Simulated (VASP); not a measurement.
# GaN (P6_3mc) in VASP: a series of runs, part 2 of 2

VASP 6.6.1. The steps go on from the part before.

## Step 3: Single point, r2SCAN

This run uses another cell than the first one, of 11.37 Å³/atom.

Contents of POSCAR:

```
GaN
1.0
    3.1831495813      0.0000000000      0.0000000000
   -1.5915747906      2.7566884014      0.0000000000
    0.0000000000      0.0000000000      5.1836255286
Ga N
2 2
Direct
    0.3333333333      0.6666666667     -0.0008868509
    0.6666666667      0.3333333333      0.4991131491
    0.3333333333      0.6666666667      0.3758868509
    0.6666666667      0.3333333333      0.8758868509
```

Contents of INCAR.step1:

```
SYSTEM = GaN
PREC = Accurate ; ENCUT = 520
ISMEAR = 0 ; SIGMA = 0.01
LREAL = .False. ; LASPH = .True.
NELM = 80 ; NBANDS = 26
GGA = PE ; ALGO = Normal
EDIFF = 1E-4 ; LWAVE = .True.
LCHARG = .False.
```

Contents of INCAR.step2:

```
SYSTEM = GaN
PREC = Accurate ; ENCUT = 520
EDIFF = 1E-6 ; ISMEAR = 0
SIGMA = 0.01 ; LREAL = .False.
LASPH = .True. ; NELM = 80
ALGO = Normal ; ISIF = 2
LWAVE = .False. ; LCHARG = .True.
METAGGA = R2SCAN ; LMIXTAU = .True.
LELF = .True. ; LVHAR = .True.
NBANDS = 26 ; ISTART = 1
```

Contents of KPOINTS:

```
regular mesh
0
Gamma
  12 12 6
  0 0 0
```

Potentials or basis: VASP PAW PBE potentials, release 64 (Ga_d, N).

Started as:

```sh
cat potpaw_PBE.64/Ga_d/POTCAR potpaw_PBE.64/N/POTCAR > POTCAR
cp INCAR.step1 INCAR
mpirun -np 1 vasp_std > vasp.out
cp INCAR.step2 INCAR
mpirun -np 1 vasp_std > vasp.out
```

OUTCAR:

```text
SYSTEM = GaN
   PREC = Accurate
   ENCUT = 520
   EDIFF = 1E-6
   ISMEAR = 0
   LREAL = .False.
   LASPH = .True.
   NELM = 80
   ISIF = 2
   METAGGA = R2SCAN
   ISTART = 1

 ion  position               nearest neighbor table
   1  0.333  0.667  0.999-   4 1.95   4 1.95   4 1.95   3 1.95
   2  0.667  0.333  0.499-   3 1.95   3 1.95   3 1.95   4 1.95
   3  0.333  0.667  0.376-   2 1.95   2 1.95   2 1.95   1 1.95
   4  0.667  0.333  0.876-   1 1.95   1 1.95   1 1.95   2 1.95

  LATTYP: Found a hexagonal cell.
 ALAT       =     3.1831495813
 C/A-ratio  =     1.6284580401

  Lattice vectors:

 A1 = (   3.1831495813,   0.0000000000,   0.0000000000)
 A2 = (  -1.5915747906,   2.7566884014,   0.0000000000)
 A3 = (   0.0000000000,   0.0000000000,   5.1836255286)

Analysis of symmetry for initial positions (statically):
=====================================================================
 Subroutine PRICEL returns:
 Original cell was already a primitive cell.

 Routine SETGRP: Setting up the symmetry group for a
 hexagonal supercell.

 Subroutine GETGRP returns: Found 12 space group operations
 (whereof  6 operations were pure point group operations)
 out of a pool of 24 trial point group operations.

The static configuration has the point symmetry C_3v.
 The point group associated with its full space group is C_6v.

Analysis of symmetry for dynamics (positions and initial velocities):
=====================================================================
 Subroutine PRICEL returns:
 Original cell was already a primitive cell.

 Routine SETGRP: Setting up the symmetry group for a
 hexagonal supercell.

 Subroutine GETGRP returns: Found 12 space group operations
 (whereof  6 operations were pure point group operations)
 out of a pool of 24 trial point group operations.

The dynamic configuration has the point symmetry C_3v.
 The point group associated with its full space group is C_6v.

 Subroutine INISYM returns: Found 12 space group operations
 (whereof  6 operations are pure point group operations),
[... 120 lines left out ...]
     AMIX_MAG =   1.60;   BMIX_MAG =  1.00
  volume/ion in A,a.u.               =      11.37        76.74
  Fermi-wavevector in a.u.,A,eV,Ry     =   1.514315  2.861640 31.200198  2.293150
  Thomas-Fermi vector in A             =   2.623989
   LORBIT       =      0    0 simple, 1 ext, 2 COOP (PROOUT), +10 PAW based schemes
   METAGGA = R2SCAN    functional components
   LHFCALC =     F    Hartree Fock is set to
   AEXX    =    0.0000 exact exchange contribution
   IVDW    =     0    specifies the selected vdW correction
   LEPSILON=     F    determine dielectric tensor
   LRPA    =     F    only Hartree local field effects (RPA)
 non-spin polarized calculation
 Gauss-broadening in eV      SIGMA  =   0.01
  energy-cutoff  :      520.00
  volume of cell :       45.49
 maximum number of plane-waves:      1248
 NGX is ok and might be reduce to    24

 number of electron      35.9999993 magnetization

 Free energy of the ion-electron system (eV)
  ---------------------------------------------------
  ext. energy  EPLUGINS =         0.00000000
  ---------------------------------------------------
  free energy    TOTEN  =       -43.82089671 eV

  energy without entropy =      -43.82089671  energy(sigma->0) =      -43.82089671

 E-fermi :   5.1700     XC(G=0): -12.6636

 val. band max:        5.1012400122   @ k =   0.0000   0.0000   0.0000
 cond. band min:       7.4447567509   @ k =   0.0000   0.0000   0.0000
 fundamental gap:      2.3435167387
 Fermi energy:         5.1700274189

 k-point     1 :       0.0000    0.0000    0.0000
  band No.  band energies     occupation
      1     -11.7109      2.00000
      2     -10.7045      2.00000
      3      -8.7273      2.00000
      4      -8.7114      2.00000
      5      -8.7114      2.00000
      6      -8.6429      2.00000
[... 685 lines left out ...]
     25      17.2382      0.00000
     26      19.0498      0.00000

 [... further k-points ...]

------------------------ aborting loop because EDIFF is reached ----------------------------------------

  FORCE on cell =-STRESS in cart. coord.  units (eV):
  Direction    XX          YY          ZZ          XY          YZ          ZX
  --------------------------------------------------------------------------------------
  -------------------------------------------------------------------------------------
  Total        0.3154244      0.3154244      0.2814934      0.0000000      0.0000000     -0.0000000
  in kB       11.1103436     11.1103436      9.9151777      0.0000000      0.0000000     -0.0000000
  external PRESSURE =      10.7119550 kB  Pullay stress =       0.0000000 kB

 VOLUME and BASIS-vectors are now :
 -----------------------------------------------------------------------------
  energy-cutoff  :      520.00
  volume of cell :       45.49
      direct lattice vectors                 reciprocal lattice vectors
     3.183149581  0.000000000  0.000000000     0.314154260  0.181377046  0.000000000
    -1.591574791  2.756688401  0.000000000     0.000000000  0.362754093  0.000000000
     0.000000000  0.000000000  5.183625529     0.000000000  0.000000000  0.192915170

 POSITION                                       TOTAL-FORCE (eV/Angst)
 -----------------------------------------------------------------------------------
     -0.00000      1.83779      5.17903         0.000000     -0.000000      0.004839
      1.59157      0.91890      2.58722        -0.000000     -0.000000      0.004839
     -0.00000      1.83779      1.94846        -0.000000      0.000000     -0.004839
      1.59157      0.91890      4.54027        -0.000000      0.000000     -0.004839
 -----------------------------------------------------------------------------------
    total drift:                                0.000002      0.000004      0.034537

  FREE ENERGIE OF THE ION-ELECTRON SYSTEM (eV)
  ---------------------------------------------------
  free  energy   TOTEN  =       -43.8208967078 eV

  energy  without entropy=      -43.8208967078  energy(sigma->0) =      -43.82089671
```

OUTCAR.step1:

```text
SYSTEM = GaN
   PREC = Accurate
   ENCUT = 520
   ISMEAR = 0
   LREAL = .False.
   LASPH = .True.
   NELM = 80
[... 927 lines left out ...]
      1.59157      0.91890      2.58722         0.000000      0.000000      0.004885
     -0.00000      1.83779      1.94846         0.000000     -0.000000     -0.004885
      1.59157      0.91890      4.54027        -0.000000      0.000000     -0.004885
 -----------------------------------------------------------------------------------
    total drift:                               -0.000001     -0.000001     -0.000714

  FREE ENERGIE OF THE ION-ELECTRON SYSTEM (eV)
  ---------------------------------------------------
  free  energy   TOTEN  =       -24.2972671778 eV

  energy  without entropy=      -24.2972671778  energy(sigma->0) =      -24.29726718
```

OSZICAR.step1:

```text
N       E                     dE             d eps       ncg     rms          rms(c)
DAV:   1     0.281842779373E+03    0.28184E+03   -0.17627E+04  4358   0.259E+03
DAV:   2     0.782093870565E+01   -0.27402E+03   -0.25779E+03  4376   0.493E+02
DAV:   3    -0.271398550978E+02   -0.34961E+02   -0.34490E+02  4724   0.142E+02
DAV:   4    -0.283042636414E+02   -0.11644E+01   -0.11597E+01  4662   0.281E+01
DAV:   5    -0.283289015404E+02   -0.24638E-01   -0.24607E-01  4800   0.396E+00    0.110E+01
DAV:   6    -0.242165235301E+02    0.41124E+01   -0.10001E+01  6526   0.492E+01    0.307E+00
DAV:   7    -0.243153646052E+02   -0.98841E-01   -0.14298E+00  4202   0.903E+00    0.271E+00
DAV:   8    -0.243111460039E+02    0.42186E-02   -0.14608E-01  6498   0.513E+00    0.800E-01
DAV:   9    -0.242967365979E+02    0.14409E-01   -0.47887E-02  6452   0.371E+00    0.340E-01
DAV:  10    -0.242973082104E+02   -0.57161E-03   -0.42007E-03  4150   0.418E-01    0.688E-02
DAV:  11    -0.242972671778E+02    0.41033E-04   -0.39517E-04  4796   0.373E-01
   1 F= -.24297267E+02 E0= -.24297267E+02  d E =-.317582E-29
```

Run time: 7.1 min. Hardware: 1 thread of Intel Xeon 8259CL, shared host; peak memory 0.22 GiB.

What came out:

```yaml
Free_energy: -43.8209 eV
Pressure: 1.1 GPa
Largest_force: 0.005 eV/Å
Band_gap_on_the_k_mesh: 2.34 eV
```

Forces in eV/Å, atoms in the order of the input:
```
Ga   0.000  0.000  0.005
Ga   0.000  0.000  0.005
N    0.000  0.000 -0.005
N    0.000  0.000 -0.005
```

Caveat: the PAW data sets were made with another functional, which shifts forces and pressure a little. r2SCAN opens gaps a little over a GGA but as a rule still falls short of measured ones.

## Step 4: Single point, r2SCAN (uniaxial z strain +4.0%)

Contents of POSCAR:

```
GaN
1.0
    3.1831495813      0.0000000000      0.0000000000
   -1.5915747906      2.7566884014      0.0000000000
    0.0000000000      0.0000000000      5.3925256374
Ga N
2 2
Direct
    0.3333333333      0.6666666667      0.0014344067
    0.6666666667      0.3333333333      0.5014344067
    0.3333333333      0.6666666667      0.3735655933
    0.6666666667      0.3333333333      0.8735655933
```

Contents of INCAR.step1:

```
SYSTEM = GaN
ALGO = Normal
EDIFF = 1E-4
ENCUT = 520
GGA = PE
ISMEAR = 0
LASPH = .True.
LCHARG = .False.
LREAL = .False.
LWAVE = .True.
NBANDS = 26
NELM = 60
PREC = Accurate
SIGMA = 0.01
```

Contents of INCAR.step2:

```
SYSTEM = GaN
ALGO = Normal
EDIFF = 1E-6
ENCUT = 520
ISIF = 2
ISMEAR = 0
ISTART = 1
LASPH = .True.
LCHARG = .True.
LELF = .True.
LMIXTAU = .True.
LREAL = .False.
LVHAR = .True.
LWAVE = .False.
METAGGA = R2SCAN
NBANDS = 26
NELM = 60
PREC = Accurate
SIGMA = 0.01
```

Contents of KPOINTS:

```
k-points
0
Gamma
  12 12 6
  0 0 0
```

Started as:

```sh
cat potpaw_PBE.64/Ga_d/POTCAR potpaw_PBE.64/N/POTCAR > POTCAR
cp INCAR.step1 INCAR
mpirun -np 1 vasp_std > vasp.out
cp INCAR.step2 INCAR
mpirun -np 1 vasp_std > vasp.out
```

It took 7.4 min on 1 thread of Intel Xeon 8259CL, shared host; peak memory 0.22 GiB.

It converged, with:

```yaml
Free_energy: -43.7455 eV
Pressure: -6.1 GPa
Largest_force: 0.010 eV/Å
Band_gap_on_the_k_mesh: 1.90 eV
```

Forces in eV/Å, atoms in the order of the input:
```
Ga   0.000  0.000  0.010
Ga   0.000  0.000  0.010
N    0.000  0.000 -0.010
N    0.000  0.000 -0.010
```

Stress tensor (GPa, compression positive):
```
 -1.99   0.00   0.00
  0.00  -1.99   0.00
  0.00   0.00 -14.18
```

Levels at points of the mesh, in eV from the valence-band top:
```csv
k point,band 15,band 16,band 17,band 18,band 19,band 20,band 21,band 22
"(0.00, 0.00, 0.00)",-0.91,-0.26,0.00,0.00,1.90,4.89,9.34,10.52
"(0.50, 0.00, 0.00)",-4.21,-2.59,-2.25,-1.04,5.66,5.76,6.05,8.73
"(0.00, 0.00, 0.50)",-0.47,-0.47,-0.47,-0.47,4.55,4.55,8.73,8.73
"(0.50, 0.00, 0.50)",-2.11,-2.11,-1.88,-1.88,4.55,4.55,8.06,8.06
```

Caveat: the cell differs from its parent crystal (uniaxial z strain +4.0%); the stress differs along the axes, from -14 to -2 GPa; the PAW data sets were made with another functional, which shifts forces and pressure a little.

## Step 5: Overview

| cell | gap on the mesh (eV) | pressure (GPa) | largest force (eV/Å) |
| --- | --- | --- | --- |
| a = 3.049, b = 3.049, c = 5.184 Å, angles 90.0, 90.0, 120.0°, 4 atoms, atomic positions A | 2.69 | 21.6 | 0.02 |
| a = 3.183, b = 3.183, c = 5.184 Å, angles 90.0, 90.0, 120.0°, 4 atoms, atomic positions B | 2.34 | 1.1 | - |
| a = 3.183, b = 3.183, c = 5.393 Å, angles 90.0, 90.0, 120.0°, 4 atoms, atomic positions C | 1.90 | -6.1 | 0.01 |

Alike in all rows: task single point; level r2SCAN; potentials or basis VASP PAW PBE potentials, release 64 (Ga_d, N); no spin polarisation; k mesh 12 × 12 × 6; cutoff (eV) 520; smearing gaussian 0.01 eV.

Caveats: the PAW data sets were made with another functional, which shifts forces and pressure a little; the stress differs along the axes, from 12 to 27 GPa (at least some runs); the stress differs along the axes, from -14 to -2 GPa (at least some runs).

Absolute energies hang on the potentials; compare differences alone.
